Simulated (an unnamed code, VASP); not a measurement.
## Na2ZrO2: VASP beside the unnamed code

```
Na Zr O
1.0
     1.60600    0.92722    8.90349
    -1.60600    0.92722    8.90349
     0.00000   -1.85445    8.90349
Na Zr O
2 1 2
Direct
  0.72498 0.72498 0.72498
  0.27502 0.27502 0.27502
  0.50000 0.50000 0.50000
  0.12046 0.12046 0.12046
  0.87954 0.87954 0.87954
```

Alike in both runs: functional PBE; k mesh 6 × 6 × 6; occupations gaussian, width 0.1 eV; no spin polarisation.

The unnamed code relaxed the structure, and its values are those at the end. VASP's run is a single point on that final structure, the one shown.

|  | VASP | unnamed code |
| --- | --- | --- |
| version | VASP 6.6.1 | unnamed code |
| potentials or method | VASP PAW PBE potentials, release 64 (Na_pv, Zr_sv, O) | scalar-relativistic, plane waves, PAW |
| plane-wave cutoff (eV) | 520 | 420 |
| valence electrons in the cell | 38 | 42 |

The unnamed code gave:

- gap on the k mesh at the Fermi level (eV): none
- pressure (GPa): 0.0
- rms of the force components (eV/Å): 0.002

Problem. What did VASP give for the same quantities?

Solution. gap on the k mesh at the Fermi level (eV): none; pressure (GPa): 0.1; rms of the force components (eV/Å): 0.010.

A gap of «none» marks a metal or a gap that the smearing closes. VASP's potentials hold 38 valence electrons a cell and the unnamed code's 42, so a difference there can come from the potentials and not from the codes.

The k mesh is coarse, so the values compare programs but aren't converged.

Time and hardware:

|  | VASP | unnamed code |
| --- | --- | --- |
| wall time | not given | 183 s |
| run on | 1 core | 1 thread |
| processor | Intel Xeon 6975P-C (Granite Rapids) | Arm Neoverse V1 |
| launch command | `mpirun -np 1 vasp_std > vasp.out` | `dft run input.yaml --threads 1 --pin off --max-ram 2560MiB --backend cpu --events-out ev --progress --plain --runs-dir out` |

Each time is that of a single run on a host shared with other jobs, which can slow it. The unnamed code's time covers its whole relaxation, of 45 steps. The unnamed code was a development build.
